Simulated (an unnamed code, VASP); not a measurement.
**One calculation of GaN, two programs**

Contents of POSCAR:

```
GaN
1.0
    0.0874749163      2.2464693557      2.2464693557
    2.2464693557      0.0874749163      2.2464693557
    2.2464693557      2.2464693557      0.0874749163
Ga N
1 1
Direct
    0.0032476448      0.0032476448      0.0032476448
    0.2467523552      0.2467523552      0.2467523552
```

INCAR.step1

```
SYSTEM = GaN
PREC     = Accurate       ! precision mode
ENCUT    = 520            ! plane-wave cutoff, eV
ISMEAR   = 0              ! smearing method
SIGMA    = 0.01           ! smearing width, eV
LREAL    = .False.        ! projectors in reciprocal space
LASPH    = .True.         ! aspherical terms in the spheres
NELM     = 150            ! most SCF steps
MAGMOM   = 0 0 0 0 0 0    ! initial moments
LSORBIT  = .True.         ! spin-orbit coupling
GGA_COMPAT= .False.      
NBANDS   = 30             ! bands
GGA      = PE             ! functional
ALGO     = Normal         ! electronic algorithm
EDIFF    = 1E-4           ! SCF threshold, eV
LWAVE    = .True.         ! write WAVECAR
LCHARG   = .False.        ! write CHGCAR
```

File INCAR.step2:

```
SYSTEM = GaN
PREC     = Accurate       ! precision mode
ENCUT    = 520            ! plane-wave cutoff, eV
EDIFF    = 1E-6           ! SCF threshold, eV
ISMEAR   = 0              ! smearing method
SIGMA    = 0.01           ! smearing width, eV
LREAL    = .False.        ! projectors in reciprocal space
LASPH    = .True.         ! aspherical terms in the spheres
NELM     = 150            ! most SCF steps
ALGO     = Normal         ! electronic algorithm
ISIF     = 2              ! what is computed and relaxed
LWAVE    = .False.        ! write WAVECAR
LCHARG   = .False.        ! write CHGCAR
MAGMOM   = 0 0 0 0 0 0    ! initial moments
LORBIT   = 11             ! projections on sites
LSORBIT  = .True.         ! spin-orbit coupling
GGA_COMPAT= .False.      
LORBMOM  = .True.       
METAGGA  = R2SCAN         ! meta-GGA
LMIXTAU  = .True.       
NBANDS   = 30             ! bands
ISTART   = 1
```

The input KPOINTS:

```
regular mesh
0
Gamma
  10 10 10
  0 0 0
```

Input for the unnamed code:

```yaml
crystal:
  lattice:
    - [0.0874749163, 2.2464693557, 2.2464693557]
    - [2.2464693557, 0.0874749163, 2.2464693557]
    - [2.2464693557, 2.2464693557, 0.0874749163]
  atoms:
    - { symbol: Ga, position: [0.0032476448, 0.0032476448, 0.0032476448] }
    - { symbol: "N", position: [0.2467523552, 0.2467523552, 0.2467523552] }
kpoints:
  mp_grid: { grid: [10, 10, 10] }
  band_path:
    path:
      - [0.0, 0.0, 0.0]
      - [-0.5, -0.5, 0.0]
      - [-0.375, -0.375, 0.25]
      - [-0.375, 0.0, 0.375]
      - [0.0, 0.0, 0.5]
      - [-0.5, -0.25, 0.25]
    npoints: 1
hamiltonian:
  xc: r2scan
scf:
  occupations: { method: fixed }
  n_extra_bands: 8
magnetization:
  noncollinear: true
  spin_orbit: true
output:
  forces: true
  stress: true
  eigenvalues: true
```

Change from the starting cell: epitaxial_111 strain -4.0%.

Alike in both runs: task single point; functional r2SCAN; k mesh 10 × 10 × 10; non-collinear spin, spin-orbit coupling.

```csv
,VASP,unnamed code
version,VASP 6.6.1,unnamed code
potentials or method,"VASP PAW PBE potentials, release 64 (Ga_d, N)","plane waves, PAW"
plane-wave cutoff (eV),520,500
occupations,"gaussian, width 0.01 eV",fixed
valence electrons in the cell,18,18
```

```tsv
	VASP	unnamed code	unnamed code less VASP
pressure (GPa)	15.5	14.1	-1.35
traceless stress, the component that is largest in VASP (GPa)	-7.10	-7.08	+0.019
rms of the force components (eV/Å)	0.011	0.001	-0.0103
```

VASP's potentials were made for PBE, not for r2SCAN. Atom by atom the forces differ by 0.010 eV/Å (rms over components).

Time and hardware:

|  | unnamed code | VASP |
| --- | --- | --- |
| wall time | 12 s | not given |
| run on | 2 threads | 1 core |
| processor | AMD EPYC 7R13 (Zen 3) | virtual AMD Turin |
| GPUs | 1 NVIDIA H100 GPU | none |
| launch command | not recorded | `mpirun -np 1 vasp_ncl > vasp.out` |

Each time is that of a single run on a shared host, so it is rough. A run may also have computed things that aren't shown. The unnamed code was a development build.
